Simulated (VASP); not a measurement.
# HgPt (Cm) in VASP: further runs

Runs on HgPt. Level: LDA. Tasks: electric field gradients.

Everything below comes from runs of VASP 6.6.1. Logs are shortened: lines on timing, memory, paths and dates and some standing lists are left out, and cuts for length are marked.

## (1) The cell of the first run

It takes space group Cm (No. 8, monoclinic). Conventional cell: a = 4.202 Å, b = 4.202 Å, c = 3.825 Å, α = 90.00°, β = 90.00°, γ = 90.00°. Within 3.4 Å of Hg (site symmetry m) lie 8 Pt at 2.56 to 3.13 Å and 4 Hg at 2.97 Å. Pt (site symmetry m) has 8 Hg at 2.56 to 3.13 Å and 4 Pt at 2.97 Å within 3.4 Å.

## (2) Electric field gradients, LDA (shortest bond scaled by 1.1)

INCAR reads:

```
SYSTEM = HgPt
  PREC = Accurate
  ENCUT = 520
  EDIFF = 1E-8
  ISMEAR = -1
  SIGMA = 0.05
  LREAL = .FALSE.
  LASPH = .TRUE.
  NELM = 80
  ALGO = Normal
  ISIF = 2
  LWAVE = .FALSE.
  LCHARG = .FALSE.
  LEFG = .TRUE.
  NBANDS = 18
```

KPOINTS reads:

```
Automatic mesh
0
G
  10 10 8
  0 0 0
```

POSCAR reads:

```
HgPt
1.0
    2.9710000000      0.0000000000      0.0000000000
    0.0000000000      2.9710000000      0.0000000000
    0.0000000000      0.0000000000      3.8250000000
Hg Pt
1 1
Direct
    0.0250000000      0.0250000000      0.0250000000
    0.4750000000      0.4750000000      0.4750000000
```

Potentials or basis: VASP PAW LDA potentials, release 64 (Hg, Pt).

The run is started by

```
$ cat potpaw_LDA.64/Hg/POTCAR potpaw_LDA.64/Pt/POTCAR > POTCAR
$ mpirun -np 1 vasp_std > vasp.out
```

OUTCAR:

```text
SYSTEM = HgPt
   PREC = Accurate
   ENCUT = 520
   EDIFF = 1E-8
   ISMEAR = -1
   LREAL = .FALSE.
   LASPH = .TRUE.
   NELM = 80
   ISIF = 2

 ion  position               nearest neighbor table
   1  0.025  0.025  0.025-   2 2.56   2 2.72   2 2.72   2 2.83   2 2.88   2 2.98   2 2.98   2 3.13

   2  0.475  0.475  0.475-   1 2.56   1 2.72   1 2.72   1 2.83   1 2.88   1 2.98   1 2.98   1 3.13

  LATTYP: Found a simple tetragonal cell.
 ALAT       =     2.9710000000
 C/A-ratio  =     1.2874453046

  Lattice vectors:

 A1 = (   2.9710000000,   0.0000000000,   0.0000000000)
 A2 = (   0.0000000000,   2.9710000000,   0.0000000000)
 A3 = (   0.0000000000,   0.0000000000,   3.8250000000)

Analysis of symmetry for initial positions (statically):
=====================================================================
 Subroutine PRICEL returns:
 Original cell was already a primitive cell.

 Routine SETGRP: Setting up the symmetry group for a
 simple tetragonal supercell.

 Subroutine GETGRP returns: Found  2 space group operations
 (whereof  2 operations were pure point group operations)
 out of a pool of 16 trial point group operations.

The static configuration has the point symmetry C_1h.

Analysis of symmetry for dynamics (positions and initial velocities):
=====================================================================
 Subroutine PRICEL returns:
 Original cell was already a primitive cell.

 Routine SETGRP: Setting up the symmetry group for a
 simple tetragonal supercell.

 Subroutine GETGRP returns: Found  2 space group operations
 (whereof  2 operations were pure point group operations)
 out of a pool of 16 trial point group operations.

The dynamic configuration has the point symmetry C_1h.

 Subroutine INISYM returns: Found  2 space group operations
 (whereof  2 operations are pure point group operations),
 and found     1 'primitive' translations

----------------------------------------------------------------------------------------

                                     Primitive cell

  volume of cell :      33.7627

  direct lattice vectors                    reciprocal lattice vectors
     2.971000000  0.000000000  0.000000000     0.336587008  0.000000000  0.000000000
     0.000000000  2.971000000  0.000000000     0.000000000  0.336587008  0.000000000
     0.000000000  0.000000000  3.825000000     0.000000000  0.000000000  0.261437908

  length of vectors
     2.971000000  2.971000000  3.825000000     0.336587008  0.336587008  0.261437908

  position of ions in fractional coordinates (direct lattice)
     0.025000000  0.025000000  0.025000000
     0.475000000  0.475000000  0.475000000

  ion indices of the primitive-cell ions
   primitive index   ion index
                 1           1
                 2           2

----------------------------------------------------------------------------------------

 KPOINTS: Automatic mesh

Automatic generation of k-mesh.
 Grid dimensions read from file:
 generate k-points for:   10   10    8

 Generating k-lattice:

  Cartesian coordinates                     Fractional coordinates (reciprocal lattice)
     0.033658701  0.000000000  0.000000000     0.100000000  0.000000000  0.000000000
     0.000000000  0.033658701  0.000000000     0.000000000  0.100000000  0.000000000
     0.000000000  0.000000000  0.032679739     0.000000000  0.000000000  0.125000000

  Length of vectors
     0.033658701  0.033658701  0.032679739

  Shift w.r.t. Gamma in fractional coordinates (k-lattice)
     0.000000000  0.000000000  0.000000000

 Subroutine IBZKPT returns following result:
 ===========================================

 Found    227 irreducible k-points:

 Following reciprocal coordinates:
            Coordinates               Weight
  0.000000  0.000000  0.000000      1.000000
  0.100000  0.000000  0.000000      4.000000
  0.200000  0.000000  0.000000      4.000000
  0.300000  0.000000  0.000000      4.000000
  0.400000  0.000000  0.000000      4.000000
  0.500000  0.000000  0.000000      2.000000
[... 16 lines left out ...]
  0.300000  0.300000  0.000000      2.000000
 -0.300000  0.300000  0.000000      2.000000
 [... further k-points ...]
   k-points           NKPTS =    227   k-points in BZ     NKDIM =    227   number of bands    NBANDS=     18
   number of dos      NEDOS =    301   number of ions     NIONS =      2
   total plane-waves  NPLWV =  16128
   dimension x,y,z NGX =    24 NGY =   24 NGZ =   28
   dimension x,y,z NGXF=    48 NGYF=   48 NGZF=   56
   ions per type =               1   1
   NGX,Y,Z   is equivalent  to a cutoff of  13.43, 13.43, 12.17 a.u.
   NGXF,Y,Z  is equivalent  to a cutoff of  26.86, 26.86, 24.34 a.u.
 SYSTEM =  HgPt
   PREC   = accura    normal or accurate (medium, high low for compatibility)
   ISTART =      0    job   : 0-new  1-cont  2-samecut
   ICHARG =      2    charge: 1-file 2-atom 10-const
   ISPIN  =      1    spin polarized calculation?
   LNONCOLLINEAR =      F non collinear calculations
   LSORBIT =      F    spin-orbit coupling
   LASPH  =      T    aspherical Exc in radial PAW
   ENCUT  =  520.0 eV  38.22 Ry    6.18 a.u.   5.52  5.52  7.11*2*pi/ulx,y,z
   NELM   =     80;   NELMIN=  2; NELMDL= -5     # of ELM steps
   EDIFF  = 0.1E-07   stopping-criterion for ELM
   LREAL  =      F    real-space projection
   EDIFFG = 0.1E-06   stopping-criterion for IOM
   NSW    =      0    number of steps for IOM
   IBRION =     -1    ionic relax: 0-MD 1-quasi-New 2-CG
   NFREE  =      0    steps in history (QN), initial steepest desc. (CG)
   ISIF   =      2    stress and relaxation
   ISYM   =      2    0-nonsym 1-usesym 2-fastsym
   POTIM  = 0.5000    time-step for ionic-motion
   TEBEG  =    0.0;   TEEND  =   0.0 temperature during run
   PSTRESS=    0.0 pullay stress
   NELECT =      22.0000    total number of electrons
   NUPDOWN=      -1.0000    fix difference up-down
   EMIN   =  10.00;   EMAX   =-10.00  energy-range for DOS
   EFERMI =   0.00;   METHOD = LEGACY
   ISMEAR =    -1;   SIGMA  =   0.05  broadening in eV -4-tet -1-fermi 0-gaus
   EFERMI_NEDOS =   21; number of points for ismear=-14 and -15
   IALGO  =     38    algorithm
   IMIX   =      4    mixing-type and parameters
     AMIX     =   0.40;   BMIX     =  1.00
     AMIX_MAG =   1.60;   BMIX_MAG =  1.00
  volume/ion in A,a.u.               =      16.88       113.92
  Fermi-wavevector in a.u.,A,eV,Ry     =   1.419287  2.682063 27.407233  2.014375
  Thomas-Fermi vector in A             =   2.540323
   LORBIT       =      0    0 simple, 1 ext, 2 COOP (PROOUT), +10 PAW based schemes
   GGA     = CA    functional components
   LHFCALC =     F    Hartree Fock is set to
   AEXX    =    0.0000 exact exchange contribution
   IVDW    =     0    specifies the selected vdW correction
   LEPSILON=     F    determine dielectric tensor
   LRPA    =     F    only Hartree local field effects (RPA)
 non-spin polarized calculation
  energy-cutoff  :      520.00
  volume of cell :       33.76
 maximum number of plane-waves:       942
 NGX is ok and might be reduce to    24
   NGX = 11   NGY = 11   NGZ = 15

 number of electron      22.0000002 magnetization

 Free energy of the ion-electron system (eV)
  ---------------------------------------------------
  ext. energy  EPLUGINS =         0.00000000
  ---------------------------------------------------
  free energy    TOTEN  =        -8.23795531 eV

  energy without entropy =       -8.23472776  energy(sigma->0) =       -8.23634153

 E-fermi :   7.3999     XC(G=0): -13.0096

 val. band max:        7.2853712475   @ k =   0.5000   0.5000   0.0000
 cond. band min:       7.4081368075   @ k =  -0.2000   0.3000   0.5000
 fundamental gap:      0.1227655600
 Fermi energy:         7.3998895712

 k-point     1 :       0.0000    0.0000    0.0000
  band No.  band energies     occupation
      1      -3.3713      2.00000
      2      -1.5498      2.00000
      3      -1.3391      2.00000
      4       0.1040      2.00000
      5       0.2423      2.00000
      6       0.8551      2.00000
[... 10 lines left out ...]
     17      22.9570      0.00000
     18      24.5573      0.00000
[... 463 lines left out ...]
 k-point    24 :      -0.3000    0.3000    0.0000
  band No.  band energies     occupation
      1      -1.1994      2.00000
      2      -0.7657      2.00000
      3      -0.6035      2.00000
      4      -0.3954      2.00000
      5       0.1956      2.00000
      6       1.1899      2.00000
[... 10 lines left out ...]
     17      20.6209      0.00000
     18      21.4200      0.00000

 [... further k-points ...]

------------------------ aborting loop because EDIFF is reached ----------------------------------------

  FORCE on cell =-STRESS in cart. coord.  units (eV):
  Direction    XX          YY          ZZ          XY          YZ          ZX
  --------------------------------------------------------------------------------------
  -------------------------------------------------------------------------------------
  Total        1.3563654      1.3563654      1.9012551      0.4428207      0.9686577      0.9686577
  in kB       64.3651152     64.3651152     90.2223706     21.0136633     45.9667899     45.9667890
  external PRESSURE =      72.9842003 kB  Pullay stress =       0.0000000 kB

 VOLUME and BASIS-vectors are now :
 -----------------------------------------------------------------------------
  energy-cutoff  :      520.00
  volume of cell :       33.76
      direct lattice vectors                 reciprocal lattice vectors
     2.971000000  0.000000000  0.000000000     0.336587008  0.000000000  0.000000000
     0.000000000  2.971000000  0.000000000     0.000000000  0.336587008  0.000000000
     0.000000000  0.000000000  3.825000000     0.000000000  0.000000000  0.261437908

 POSITION                                       TOTAL-FORCE (eV/Angst)
 -----------------------------------------------------------------------------------
      0.07427      0.07427      0.09562        -0.881321     -0.881321     -2.120242
      1.41123      1.41123      1.81688         0.881321      0.881321      2.120242
 -----------------------------------------------------------------------------------
    total drift:                                0.000168      0.000168     -0.000054

  FREE ENERGIE OF THE ION-ELECTRON SYSTEM (eV)
  ---------------------------------------------------
  free  energy   TOTEN  =        -8.2379553051 eV

  energy  without entropy=       -8.2347277576  energy(sigma->0) =       -8.23634153

 Electric field gradients (V/A^2)
---------------------------------------------------------------------
 ion       V_xx      V_yy      V_zz      V_xy      V_xz      V_yz
---------------------------------------------------------------------
   1      46.447    46.447   -92.894    -2.038   -21.290   -21.290
   2     -46.935   -46.935    93.871    -6.450   -19.512   -19.512
---------------------------------------------------------------------

 Electric field gradients after diagonalization (V/A^2)
 (convention: |V_zz| > |V_xx| > |V_yy|)
----------------------------------------------------------------------
 ion       V_xx      V_yy      V_zz     asymmetry (V_yy - V_xx)/ V_zz
----------------------------------------------------------------------
   1      50.721    48.485   -99.206       0.023
   2     -58.386   -40.486    98.872       0.181
----------------------------------------------------------------------

           NMR quadrupolar parameters

 Cq : quadrupolar parameter    Cq=e*Q*V_zz/h
 eta: asymmetry parameters     (V_yy - V_xx)/ V_zz
 Q  : nuclear electric quadrupole moment in mb (millibarn)
----------------------------------------------------------------------
 ion       Cq(MHz)       eta       Q (mb)
----------------------------------------------------------------------
   1      -0.240       0.023       1.000
   2       0.239       0.181       1.000
----------------------------------------------------------------------
```

Wall time 3 min (1 thread of Oxide Virtual Turin-like, shared host); peak memory 0.22 GiB.

What came out:

```
Free energy                             : -8.2380 eV
Pressure                                : 7.3 GPa
Largest force                           : 2.459 eV/Å
Band gap on the k mesh                  : zero (bands 11 and 12 overlap by 3.73 eV)
Largest electric field gradient by atom : Hg -99.2; Pt +98.9 V/Å²
```

Forces on the atoms (eV/Å):
```
Hg  -0.881 -0.881 -2.120
Pt   0.881  0.881  2.120
```

Electric field gradients, principal values (V/Å²):
```
atom    least   middle  greatest (by size)
1 Hg   48.485   50.721             -99.206
2 Pt  -40.486  -58.386              98.872
```

Caveat: the cell differs from its parent crystal (shortest bond scaled by 1.1); the cell stands under pressure; without QUAD_EFG the Cq values of the log hold for a quadrupole moment of 1 mb, not for the nuclei; spin-orbit coupling is left out, which moves the levels of the heavy elements; forces of over 1 eV/Å act on the atoms, so gaps and moduli don't describe the material at rest.

(Part 1 of 2 ends here.)

The gap in the log of VASP goes by the Fermi energy; the results here count the filled bands.